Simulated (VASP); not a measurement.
Wanted: the native input for a VASP 6.6.1 run.

```yaml
Task: single point
Functional: PBE
Potentials_or_basis: VASP PAW PBE potentials, release 64 (Ta_pv, S)
Cutoff: 500 eV
k_mesh: 6 × 6 × 4
Occupations: fermi-dirac, width 0.03 eV
Spin: no spin polarisation
Dipole_correction: no
Further_INCAR_settings: ALGO = Normal; EDIFF = 1e-06; NBANDS = 18
```

The structure of TaS2 lies in POSCAR:

```
TaS2
1.0
    3.3500000000      0.0000000000      0.0000000000
   -1.6750000000      2.9011851027      0.0000000000
    0.0000000000      0.0000000000      5.8600000000
Ta S
1 2
Direct
    0.0000000000      0.0000000000      0.0000000000
    0.6666666667      0.3333333333      0.7500000000
    0.3333333333      0.6666666667      0.2500000000
```

One way to write it, as run:

INCAR

```
PREC     = Accurate       # precision mode
ENCUT    = 500            # plane-wave cutoff, eV
EDIFF    = 1E-6           # SCF threshold, eV
ISMEAR   = -1             # smearing method
SIGMA    = 0.03           # smearing width, eV
LREAL    = False          # projectors in reciprocal space
LASPH    = True           # aspherical terms in the spheres
NELM     = 120            # most SCF steps
ALGO     = Normal         # electronic algorithm
ISIF     = 2              # what is computed and relaxed
LWAVE    = False          # write WAVECAR
LCHARG   = True           # write CHGCAR
GGA      = PE             # functional
LELF     = True           # ELF
LVHAR    = True         
NBANDS   = 18             # bands
GGA_COMPAT= False
```

KPOINTS

```
regular mesh
0
Gamma
  6 6 4
```

Potentials or basis: VASP PAW PBE potentials, release 64 (Ta_pv, S).

Command:

```sh
$ cat potpaw_PBE.64/Ta_pv/POTCAR potpaw_PBE.64/S/POTCAR > POTCAR
$ mpirun -np 1 vasp_std > vasp.out
```

It gave:

```yaml
Pressure: 9.3 GPa
Largest_force: 1.140 eV/Å
```

Caveat: the k points lie up to 0.36 Å⁻¹ apart; this functional lacks dispersion, which binds the layers, so the pressure and a relaxed spacing across them are unreliable; forces of over 1 eV/Å act on the atoms, so gaps and moduli don't describe the material at rest.

It took 24 s on 1 thread of Intel Xeon 8259CL (shared host), peak memory 0.18 GiB.
